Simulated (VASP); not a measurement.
# WSe2 in VASP: single point with PBEsol+D3(BJ)

Aim: the single point of WSe2 with PBEsol+D3(BJ).

Everything below comes from runs of VASP 6.6.1. Logs are shortened: lines on timing, memory, paths and dates and some standing lists are left out, and cuts for length are marked.

## 1. The cell of the first run

The cell holds a slab with vacuum, 3 atoms: a = 3.211 Å, b = 3.211 Å, c = 24.760 Å, α = 90.00°, β = 90.00°, γ = 120.00°.

## 2. Single point, PBEsol+D3(BJ)

INCAR

```
SYSTEM = WSe2
  ALGO = Normal
  DIPOL = 0.5 0.5 0.366
  EDIFF = 1E-6
  ENCUT = 400
  GGA = PS
  GGA_COMPAT = .FALSE.
  IDIPOL = 3
  ISIF = 2
  ISMEAR = 0
  IVDW = 12
  LASPH = .TRUE.
  LCHARG = .FALSE.
  LDIPOL = .TRUE.
  LREAL = .FALSE.
  LWAVE = .FALSE.
  NBANDS = 20
  NELM = 120
  NELMDL = -8
  PREC = Accurate
  SIGMA = 0.04
```

KPOINTS

```
k-points
0
G
  12 12 1
  0 0 0
```

POSCAR

```
WSe2
1.0
    3.2108324011      0.0000000000      0.0000000000
   -1.6054162005      2.7806624266      0.0000000000
    0.0000000000      0.0000000000     24.7600000000
Se W
2 1
Direct
    0.6666666667      0.3333333333      0.2975929044
    0.6666666667      0.3333333333      0.4341782527
    0.3333333333      0.6666666667      0.3659154730
```

Potentials or basis: VASP PAW PBE potentials, release 64 (Se, W_sv).

Started as:

```sh
$ cat potpaw_PBE.64/Se/POTCAR potpaw_PBE.64/W_sv/POTCAR > POTCAR
$ mpirun -np 1 vasp_std > vasp.out
```

OUTCAR:

```text
SYSTEM = WSe2
   EDIFF = 1E-6
   ENCUT = 400
   GGA = PS
   ISIF = 2
   ISMEAR = 0
   IVDW = 12
   LASPH = .TRUE.
   LREAL = .FALSE.
   NELM = 120
   NELMDL = -8
   PREC = Accurate
 IVDW          = 12

 ion  position               nearest neighbor table
   1  0.667  0.333  0.298-   3 2.51   3 2.51   3 2.51
   2  0.667  0.333  0.434-   3 2.51   3 2.51   3 2.51
   3  0.333  0.667  0.366-   2 2.51   2 2.51   2 2.51   1 2.51   1 2.51   1 2.51

  LATTYP: Found a hexagonal cell.
 ALAT       =     3.2108324011
 C/A-ratio  =     7.7113959581

  Lattice vectors:

 A1 = (   3.2108324011,   0.0000000000,   0.0000000000)
 A2 = (  -1.6054162005,   2.7806624266,   0.0000000000)
 A3 = (   0.0000000000,   0.0000000000,  24.7600000000)

Analysis of symmetry for initial positions (statically):
=====================================================================
 Subroutine PRICEL returns:
 Original cell was already a primitive cell.

 Routine SETGRP: Setting up the symmetry group for a
 hexagonal supercell.

 Subroutine GETGRP returns: Found  6 space group operations
 (whereof  6 operations were pure point group operations)
 out of a pool of 24 trial point group operations.

The static configuration has the point symmetry C_3v.

Analysis of symmetry for dynamics (positions and initial velocities):
=====================================================================
 Subroutine PRICEL returns:
 Original cell was already a primitive cell.

 Routine SETGRP: Setting up the symmetry group for a
 hexagonal supercell.

 Subroutine GETGRP returns: Found  6 space group operations
 (whereof  6 operations were pure point group operations)
 out of a pool of 24 trial point group operations.

The dynamic configuration has the point symmetry C_3v.

 Subroutine INISYM returns: Found  6 space group operations
 (whereof  6 operations are pure point group operations),
 and found     1 'primitive' translations

----------------------------------------------------------------------------------------

                                     Primitive cell

  volume of cell :     221.0632

  direct lattice vectors                    reciprocal lattice vectors
     3.210832401  0.000000000  0.000000000     0.311445717  0.179813269  0.000000000
    -1.605416200  2.780662427  0.000000000     0.000000000  0.359626537  0.000000000
     0.000000000  0.000000000 24.760000000     0.000000000  0.000000000  0.040387722

[... 83 lines left out ...]
   IBRION =     -1    ionic relax: 0-MD 1-quasi-New 2-CG
   NFREE  =      0    steps in history (QN), initial steepest desc. (CG)
   ISIF   =      2    stress and relaxation
   ISYM   =      2    0-nonsym 1-usesym 2-fastsym
   POTIM  = 0.5000    time-step for ionic-motion
   TEBEG  =    0.0;   TEEND  =   0.0 temperature during run
   PSTRESS=    0.0 pullay stress
   NELECT =      26.0000    total number of electrons
   NUPDOWN=      -1.0000    fix difference up-down
   EMIN   =  10.00;   EMAX   =-10.00  energy-range for DOS
   EFERMI =   0.00;   METHOD = LEGACY
   ISMEAR =     0;   SIGMA  =   0.04  broadening in eV -4-tet -1-fermi 0-gaus
   EFERMI_NEDOS =   21; number of points for ismear=-14 and -15
   IALGO  =     38    algorithm
   IMIX   =      4    mixing-type and parameters
     AMIX     =   0.40;   BMIX     =  1.00
     AMIX_MAG =   1.60;   BMIX_MAG =  1.00
  volume/ion in A,a.u.               =      73.69       497.27
  Fermi-wavevector in a.u.,A,eV,Ry     =   0.802097  1.515744  8.753447  0.643360
  Thomas-Fermi vector in A             =   1.909710
   LORBIT       =      0    0 simple, 1 ext, 2 COOP (PROOUT), +10 PAW based schemes
   GGA     = PS    functional components
   LHFCALC =     F    Hartree Fock is set to
   AEXX    =    0.0000 exact exchange contribution
   IVDW    =    12    specifies the selected vdW correction
   LEPSILON=     F    determine dielectric tensor
   LRPA    =     F    only Hartree local field effects (RPA)
 non-spin polarized calculation
 Gauss-broadening in eV      SIGMA  =   0.04
  energy-cutoff  :      400.00
  volume of cell :      221.06
 maximum number of plane-waves:      4040
 NGX is ok and might be reduce to    24
   NGX = 11   NGY = 11   NGZ = 81

 dipolmoment           0.000000      0.000000     -0.000000 electrons x Angstroem

 number of electron      26.0000007 magnetization

 dipolmoment           0.000000      0.000000      0.000069 electrons x Angstroem

 Free energy of the ion-electron system (eV)
  ---------------------------------------------------
  ext. energy  EPLUGINS =         0.00000000
  ---------------------------------------------------
  free energy    TOTEN  =       -23.19998125 eV

  energy without entropy =      -23.19998125  energy(sigma->0) =      -23.19998125

 E-fermi :  -1.8681     XC(G=0):  -3.3411

 val. band max:       -2.0811381994   @ k =   0.3333   0.3333   0.0000
 cond. band min:      -0.4799533742   @ k =   0.1667   0.1667   0.0000
 fundamental gap:      1.6011848252
 Fermi energy:        -1.8681474204

 k-point     1 :       0.0000    0.0000    0.0000
  band No.  band energies     occupation
      1     -75.9508      2.00000
      2     -40.2635      2.00000
      3     -40.0475      2.00000
      4     -40.0475      2.00000
      5     -17.1760      2.00000
      6     -15.8850      2.00000
[... 426 lines left out ...]
     19       4.6479      0.00000
     20       6.6462      0.00000

------------------------ aborting loop because EDIFF is reached ----------------------------------------

 vacuum level on the upper side and lower side of the slab       (xc-potential included)        -0.008        -0.009

 Edisp (eV)   -0.89153

 E8    (eV) :    -0.6217

  FORCE on cell =-STRESS in cart. coord.  units (eV):
  Direction    XX          YY          ZZ          XY          YZ          ZX
  --------------------------------------------------------------------------------------
  -------------------------------------------------------------------------------------
  Total       1.00119     1.00119     0.27677     0.00000     0.00000     0.00000
  in kB       7.25625     7.25625     2.00591     0.00000     0.00000     0.00000
  external pressure =        5.51 kB  Pullay stress =        0.00 kB

 VOLUME and BASIS-vectors are now :
 -----------------------------------------------------------------------------
  energy-cutoff  :      400.00
  volume of cell :      221.06
      direct lattice vectors                 reciprocal lattice vectors
     3.210832401  0.000000000  0.000000000     0.311445717  0.179813269  0.000000000
    -1.605416200  2.780662427  0.000000000     0.000000000  0.359626537  0.000000000
     0.000000000  0.000000000 24.760000000     0.000000000  0.000000000  0.040387722

 POSITION                                       TOTAL-FORCE (eV/Angst)
 -----------------------------------------------------------------------------------
      1.60542      0.92689      7.36840        -0.000000      0.000000     -0.079775
      1.60542      0.92689     10.75025        -0.000000      0.000000      0.102925
     -0.00000      1.85377      9.06007         0.000000     -0.000000     -0.023151
 -----------------------------------------------------------------------------------
    total drift:                                0.000000     -0.000000     -0.000155

  FREE ENERGIE OF THE ION-ELECTRON SYSTEM (eV)
  ---------------------------------------------------
  free  energy   TOTEN  =       -24.0915065804 eV

  energy  without entropy=      -24.0915065804  energy(sigma->0) =      -24.09150658

 vacuum level on the upper side and lower side of the slab         2.992         2.990
```

OSZICAR:

```text
N       E                     dE             d eps       ncg     rms          rms(c)
DAV:   1     0.160655346079E+03    0.16066E+03   -0.11901E+04   912   0.827E+02
DAV:   2    -0.103964505167E+02   -0.17105E+03   -0.16684E+03  1036   0.211E+02
DAV:   3    -0.239562451786E+02   -0.13560E+02   -0.13475E+02  1048   0.593E+01
[... 17 lines left out ...]
DAV:  21    -0.231999623936E+02   -0.39452E-04   -0.11532E-06   812   0.338E-03    0.224E-03
DAV:  22    -0.231999721575E+02   -0.97639E-05   -0.20104E-07   800   0.130E-03    0.121E-03
DAV:  23    -0.231999791516E+02   -0.69941E-05   -0.24391E-07   708   0.114E-03    0.504E-04
DAV:  24    -0.231999809368E+02   -0.17852E-05   -0.58819E-08   684   0.622E-04    0.379E-04
DAV:  25    -0.231999812451E+02   -0.30826E-06   -0.38892E-09   556   0.231E-04
   1 F= -.24091507E+02 E0= -.24091507E+02  d E =-.152239E-15
```

Run time: 1.8 min. Hardware: 1 thread of Intel Xeon 8481C, shared host; peak memory 0.32 GiB.

What came out:

| Property | Result |
| --- | --- |
| Free energy | -24.0915 eV |
| Largest force | 0.103 eV/Å |
| Band gap on the k mesh | 1.60 eV (least direct gap 1.94 eV) |
| Dispersion energy per atom | -0.297 eV |

Forces on the atoms (eV/Å):
```
Se   0.000  0.000 -0.080
Se   0.000  0.000  0.103
W    0.000  0.000 -0.023
```

Levels at points of the mesh, in eV from the valence-band top:
| k point | band 9 | band 10 | band 11 | band 12 | band 13 | band 14 | band 15 | band 16 | band 17 | band 18 |
| --- | --- | --- | --- | --- | --- | --- | --- | --- | --- | --- |
| (0.00, 0.00, 0.00) | -2.23 | -2.23 | -1.01 | -1.01 | -0.63 | 3.24 | 3.24 | 3.40 | 3.40 | 4.45 |
| (0.50, 0.00, 0.00) | -4.34 | -2.95 | -2.35 | -1.08 | -0.68 | 2.79 | 2.94 | 3.80 | 4.63 | 4.68 |

Caveat: the PAW data sets were made with another functional, which shifts forces and pressure a little; spin-orbit coupling is left out, which moves the levels of the heavy elements.
